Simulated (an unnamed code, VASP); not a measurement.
**Two plane-wave programs on CsPbI2Br**

```
Cs Pb I Br
1.0
     6.36512    0.00000    0.00000
     0.00000    6.36512    0.00000
     0.00000    0.00000    5.92424
Cs Pb I Br
1 1 2 1
Direct
  0.50000 0.50000 0.50000
  0.00000 0.00000 0.00000
  0.00000 0.50000 0.00000
  0.50000 0.00000 0.00000
  0.00000 0.00000 0.50000
```

Alike in both runs: task single point; functional PBE; k mesh 4 × 4 × 4; occupations fermi-dirac, width 0.02 eV; no spin polarisation.

|  | VASP | unnamed code |
| --- | --- | --- |
| version | VASP 6.6.1 | unnamed code |
| potentials or method | VASP PAW PBE potentials, release 64 (Cs_sv, Pb_d, I, Br) | plane waves, PAW |
| plane-wave cutoff (eV) | 520 | 420 |
| valence electrons in the cell | 44 | 64 |

VASP gave:

- gap on the k mesh at the Fermi level (eV): 1.42
- pressure (GPa): 0.5
- traceless stress, the component that is largest in VASP (GPa): 0.06

Problem. Estimate the unnamed code's values.

Solution. gap on the k mesh at the Fermi level (eV): 1.42; pressure (GPa): 0.5; traceless stress, the component that is largest in VASP (GPa): 0.05.

With one functional, cell and mesh, what is left measures potentials, basis and numerics. VASP's potentials hold 44 valence electrons a cell and the unnamed code's 64, so a difference there can come from the potentials and not from the codes.

Spin-orbit coupling is off throughout.

Run times:

|  | VASP | unnamed code |
| --- | --- | --- |
| wall time | not given | 4 s |
| run on | 1 core | 4 threads |
| processor | Intel Xeon Platinum 8259CL (Skylake/Cascade Lake) | Arm Neoverse V1 |
| launch command | `mpirun -np 1 vasp_std > vasp.out` | `dft run input.yaml --threads 4 --pin off --max-ram 4608MiB --backend cpu --events-out ev --progress --plain --runs-dir out` |

Each time is that of a single run on a host shared with other jobs, which can slow it. A run may also have computed things that aren't shown. The unnamed code was a development build. These times show the scale of the cost.
